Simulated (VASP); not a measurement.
# Mo3Pt (Pm-3m) in VASP: notebook

Runs on Mo3Pt. Level: LDA. Tasks: relaxation of cell and atoms, single point.

Everything below comes from runs of VASP 6.6.1. Logs are shortened: lines on timing, memory, paths and dates and some standing lists are left out, and cuts for length are marked.

## (1) The cell of the first run

The structure is cubic, space group Pm-3m (No. 221). The conventional cell has a = 3.974 Å, b = 3.974 Å, c = 3.974 Å, α = 90.00°, β = 90.00°, γ = 90.00°. Within 3.7 Å of Mo (site symmetry 4/mmm) lie 8 Mo at 2.81 Å and 4 Pt at 2.81 Å. Pt (site symmetry m-3m) has 12 Mo at 2.81 Å within 3.7 Å.

## (2) Relaxation of cell and atoms, LDA

File INCAR:

```
SYSTEM = Mo3Pt
PREC = Accurate
ENCUT = 500
EDIFF = 1E-7
ISMEAR = -1
SIGMA = 0.1
LREAL = .FALSE.
LASPH = .TRUE.
NELM = 120
ALGO = Normal
ISIF = 3
LWAVE = .FALSE.
LCHARG = .FALSE.
IBRION = 2
NSW = 80
EDIFFG = -0.03
GGA_COMPAT = .FALSE.
NELMIN = 4
```

File KPOINTS:

```
Automatic mesh
0
G
  5 5 5
  0 0 0
```

File POSCAR:

```
Mo3Pt
1.0
    3.9739840000      0.0000000000      0.0000000000
    0.0000000000      3.9739840000      0.0000000000
    0.0000000000      0.0000000000      3.9739840000
Mo Pt
3 1
Direct
    0.0000000000      0.5000000000      0.5000000000
    0.5000000000      0.0000000000      0.5000000000
    0.5000000000      0.5000000000      0.0000000000
    0.0000000000      0.0000000000      0.0000000000
```

Potentials or basis: VASP PAW LDA potentials, release 64 (Mo_sv, Pt).

On the command line:

```
$ cat potpaw_LDA.64/Mo_sv/POTCAR potpaw_LDA.64/Pt/POTCAR > POTCAR
$ mpirun -np 1 vasp_std > vasp.out
```

OUTCAR:

```text
SYSTEM = Mo3Pt
   PREC = Accurate
   ENCUT = 500
   EDIFF = 1E-7
   ISMEAR = -1
   LREAL = .FALSE.
   LASPH = .TRUE.
   NELM = 120
   ISIF = 3
   IBRION = 2
   NSW = 80
   EDIFFG = -0.03
   NELMIN = 4

 ion  position               nearest neighbor table
   1  0.000  0.500  0.500-   2 2.81   3 2.81   4 2.81   3 2.81   4 2.81   2 2.81   4 2.81   4 2.81
                             2 2.81   3 2.81   3 2.81   2 2.81
   2  0.500  0.000  0.500-   1 2.81   3 2.81   4 2.81   3 2.81   4 2.81   1 2.81   3 2.81   3 2.81
                             1 2.81   4 2.81   4 2.81   1 2.81
   3  0.500  0.500  0.000-   1 2.81   2 2.81   4 2.81   1 2.81   2 2.81   2 2.81   4 2.81   2 2.81
                             1 2.81   4 2.81   1 2.81   4 2.81
   4  0.000  0.000  0.000-   1 2.81   2 2.81   3 2.81   1 2.81   2 2.81   1 2.81   3 2.81   1 2.81
                             2 2.81   3 2.81   2 2.81   3 2.81

  LATTYP: Found a simple cubic cell.
 ALAT       =     3.9739840000

  Lattice vectors:

 A1 = (   3.9739840000,   0.0000000000,   0.0000000000)
 A2 = (   0.0000000000,   3.9739840000,   0.0000000000)
 A3 = (   0.0000000000,   0.0000000000,   3.9739840000)

Analysis of symmetry for initial positions (statically):
=====================================================================
 Subroutine PRICEL returns:
 Original cell was already a primitive cell.

 Routine SETGRP: Setting up the symmetry group for a
 simple cubic supercell.

 Subroutine GETGRP returns: Found 48 space group operations
 (whereof 48 operations were pure point group operations)
 out of a pool of 48 trial point group operations.

The static configuration has the point symmetry O_h .

Analysis of symmetry for dynamics (positions and initial velocities):
=====================================================================
 Subroutine PRICEL returns:
 Original cell was already a primitive cell.

 Routine SETGRP: Setting up the symmetry group for a
 simple cubic supercell.

 Subroutine GETGRP returns: Found 48 space group operations
 (whereof 48 operations were pure point group operations)
 out of a pool of 48 trial point group operations.

The dynamic configuration has the point symmetry O_h .

 Subroutine INISYM returns: Found 48 space group operations
 (whereof 48 operations are pure point group operations),
 and found     1 'primitive' translations

----------------------------------------------------------------------------------------

                                     Primitive cell

  volume of cell :      62.7593

  direct lattice vectors                    reciprocal lattice vectors
     3.973984000  0.000000000  0.000000000     0.251636645  0.000000000  0.000000000
[... 69 lines left out ...]
   ISPIN  =      1    spin polarized calculation?
   LNONCOLLINEAR =      F non collinear calculations
   LSORBIT =      F    spin-orbit coupling
   LASPH  =      T    aspherical Exc in radial PAW
   ENCUT  =  500.0 eV  36.75 Ry    6.06 a.u.   7.25  7.25  7.25*2*pi/ulx,y,z
   NELM   =    120;   NELMIN=  4; NELMDL= -5     # of ELM steps
   EDIFF  = 0.1E-06   stopping-criterion for ELM
   LREAL  =      F    real-space projection
   EDIFFG = -.3E-01   stopping-criterion for IOM
   NSW    =     80    number of steps for IOM
   IBRION =      2    ionic relax: 0-MD 1-quasi-New 2-CG
   NFREE  =      1    steps in history (QN), initial steepest desc. (CG)
   ISIF   =      3    stress and relaxation
   ISYM   =      2    0-nonsym 1-usesym 2-fastsym
   POTIM  = 0.5000    time-step for ionic-motion
   TEBEG  =    0.0;   TEEND  =   0.0 temperature during run
   PSTRESS=    0.0 pullay stress
   NELECT =      52.0000    total number of electrons
   NUPDOWN=      -1.0000    fix difference up-down
   EMIN   =  10.00;   EMAX   =-10.00  energy-range for DOS
   EFERMI =   0.00;   METHOD = LEGACY
   ISMEAR =    -1;   SIGMA  =   0.10  broadening in eV -4-tet -1-fermi 0-gaus
   EFERMI_NEDOS =   21; number of points for ismear=-14 and -15
   IALGO  =     38    algorithm
   IMIX   =      4    mixing-type and parameters
     AMIX     =   0.40;   BMIX     =  1.00
     AMIX_MAG =   1.60;   BMIX_MAG =  1.00
  volume/ion in A,a.u.               =      15.69       105.88
  Fermi-wavevector in a.u.,A,eV,Ry     =   1.537623  2.905686 32.168038  2.364284
  Thomas-Fermi vector in A             =   2.644106
   LORBIT       =      0    0 simple, 1 ext, 2 COOP (PROOUT), +10 PAW based schemes
   GGA     = CA    functional components
   LHFCALC =     F    Hartree Fock is set to
   AEXX    =    0.0000 exact exchange contribution
   IVDW    =     0    specifies the selected vdW correction
   LEPSILON=     F    determine dielectric tensor
   LRPA    =     F    only Hartree local field effects (RPA)
 conjugate gradient relaxation of ions
 non-spin polarized calculation
  energy-cutoff  :      500.00
  volume of cell :       62.76
 maximum number of plane-waves:      1599
 NGX is ok and might be reduce to    30

--------------------------------------- Ionic step        1  -------------------------------------------

 number of electron      52.0000019 magnetization

 Free energy of the ion-electron system (eV)
  ---------------------------------------------------
  ext. energy  EPLUGINS =         0.00000000
  ---------------------------------------------------
  free energy    TOTEN  =       -44.27728646 eV

  energy without entropy =      -44.15986791  energy(sigma->0) =      -44.21857719

------------------------ aborting loop because EDIFF is reached ----------------------------------------

  FORCE on cell =-STRESS in cart. coord.  units (eV):
  Direction    XX          YY          ZZ          XY          YZ          ZX
  --------------------------------------------------------------------------------------
  -------------------------------------------------------------------------------------
  Total       -5.4726812     -5.4726812     -5.4726812      0.0000000      0.0000000     -0.0000000
  in kB     -139.7115745   -139.7115745   -139.7115745      0.0000000      0.0000000     -0.0000000
  external PRESSURE =    -139.7115745 kB  Pullay stress =       0.0000000 kB
[... 101 lines left out ...]
--------------------------------------- Ionic step        4  -------------------------------------------

 number of electron      51.9999993 magnetization

 Free energy of the ion-electron system (eV)
  ---------------------------------------------------
  ext. energy  EPLUGINS =         0.00000000
  ---------------------------------------------------
  free energy    TOTEN  =       -44.42366279 eV

  energy without entropy =      -44.31383416  energy(sigma->0) =      -44.36874847

 E-fermi :  12.5648     XC(G=0): -13.8405

 val. band max:       12.5643933232   @ k =   0.4000   0.4000   0.4000
 cond. band min:      12.6191803972   @ k =   0.4000   0.4000   0.2000
 fundamental gap:      0.0547870740
 Fermi energy:        12.5647777044

 k-point     1 :       0.0000    0.0000    0.0000
  band No.  band energies     occupation
      1     -47.8976      2.00000
      2     -47.5918      2.00000
      3     -47.5918      2.00000
      4     -22.5877      2.00000
      5     -22.5877      2.00000
      6     -22.5877      2.00000
[... 360 lines left out ...]
  FREE ENERGIE OF THE ION-ELECTRON SYSTEM (eV)
  ---------------------------------------------------
  free  energy   TOTEN  =       -44.4236627871 eV

  energy  without entropy=      -44.3138341583  energy(sigma->0) =      -44.36874847

 reached required accuracy - stopping structural energy minimisation
```

OSZICAR:

```text
N       E                     dE             d eps       ncg     rms          rms(c)
DAV:   1     0.600208210652E+03    0.60021E+03   -0.31056E+04   628   0.167E+03
DAV:   2    -0.238640283419E+02   -0.62407E+03   -0.61479E+03   676   0.527E+02
DAV:   3    -0.468756176720E+02   -0.23012E+02   -0.22348E+02   818   0.929E+01
[... 37 lines left out ...]
DAV:   2    -0.444238918455E+02    0.41956E-02   -0.11673E-02   634   0.863E-01    0.135E-01
DAV:   3    -0.444236218506E+02    0.26999E-03   -0.18595E-03   679   0.314E-01    0.110E-01
DAV:   4    -0.444236677962E+02   -0.45946E-04   -0.69065E-05   662   0.553E-02    0.213E-02
DAV:   5    -0.444236627989E+02    0.49973E-05   -0.32980E-05   648   0.434E-02    0.321E-03
DAV:   6    -0.444236627871E+02    0.11772E-07   -0.57528E-07   717   0.483E-03
   4 F= -.44423663E+02 E0= -.44368748E+02  d E =-.146376E+00
```

It took 59 s on 1 thread of Intel Xeon 8481C, shared host; peak memory 0.16 GiB.

Results:

```
Free energy                           : -44.4237 eV
Relaxed volume                        : 14.90 Å³/atom
Relaxed cell                          : a = 3.906 Å, b = 3.906 Å, c = 3.906 Å, α = 90.00°, β = 90.00°, γ = 90.00°
Space group after relaxing (to 0.1 Å) : Pm-3m (No. 221)
Energy gained by relaxing             : 36.6 meV/atom
Ionic steps                           : 4
Pressure after relaxing               : -0.2 GPa
Band gap on the k mesh                : zero (bands 26 and 27 overlap by 3.54 eV)
```

Step by step:
| step | energy change (eV) | largest force (eV/Å) | pressure (GPa) | volume (Å³) |
| --- | --- | --- | --- | --- |
| 1 | 0.0000 | 0.0000 | -13.97 | 62.76 |
| 2 | 1.3117 | 0.0000 | 63.53 | 51.13 |
| 3 | -0.1458 | 0.0000 | -0.97 | 59.75 |
| 4 | -0.1464 | 0.0000 | -0.19 | 59.59 |

Final structure:
```
CELL_PARAMETERS angstrom
3.90596 0.00000 0.00000
0.00000 3.90596 0.00000
0.00000 0.00000 3.90596
ATOMIC_POSITIONS crystal
Mo 0.00000 0.50000 0.50000
Mo 0.50000 0.00000 0.50000
Mo 0.50000 0.50000 0.00000
Pt 0.00000 0.00000 0.00000
```

Caveat: spin-orbit coupling is left out, which moves the levels of the heavy elements.

## (3) Single point, LDA

This run uses another cell than the first one, of 14.83 Å³/atom.

File INCAR:

```
  PREC = Accurate
  ENCUT = 500
  EDIFF = 1E-6
  ISMEAR = -1
  SIGMA = 0.1
  LREAL = F
  LASPH = T
  NELM = 120
  ALGO = Normal
  ISIF = 2
  LWAVE = F
  LCHARG = F
  NBANDS = 34
  GGA_COMPAT = F
```

File KPOINTS:

```
regular mesh
0
Gamma
  5 5 5
```

File POSCAR:

```
Mo3Pt
1.0
    3.9001584249      0.0000000000      0.0000000000
    0.0000000000      3.9001584249      0.0000000000
    0.0000000000      0.0000000000      3.9001584249
Mo Pt
3 1
Direct
    0.0000000000      0.5000000000      0.5000000000
    0.5000000000      0.0000000000      0.5000000000
    0.5000000000      0.5000000000      0.0000000000
    0.0000000000      0.0000000000      0.0000000000
```

Potentials or basis: VASP PAW LDA potentials, release 64 (Mo_sv, Pt).

On the command line:

```
$ cat potpaw_LDA.64/Mo_sv/POTCAR potpaw_LDA.64/Pt/POTCAR > POTCAR
$ mpirun -np 1 vasp_std > vasp.out
```

It took 13 s on 1 thread of Intel Xeon 8481C, shared host; peak memory 0.15 GiB.

The run converged. Its results:

- Free energy: -44.4206 eV
- Pressure: 1.2 GPa
- Band gap on the k mesh: zero (bands 26 and 27 overlap by 3.56 eV)

Levels at points of the mesh, in eV from the Fermi level:
```
           k point  band 21  band 22  band 23  band 24  band 25  band 26  band 27  band 28  band 29  band 30
(0.00, 0.00, 0.00)    -1.92    -1.92     0.34     0.34     3.05     3.05     3.05     3.31     3.31     3.58
```

Caveat: spin-orbit coupling is left out, which moves the levels of the heavy elements.

The gap in the log of VASP goes by the Fermi energy; the results here count the filled bands.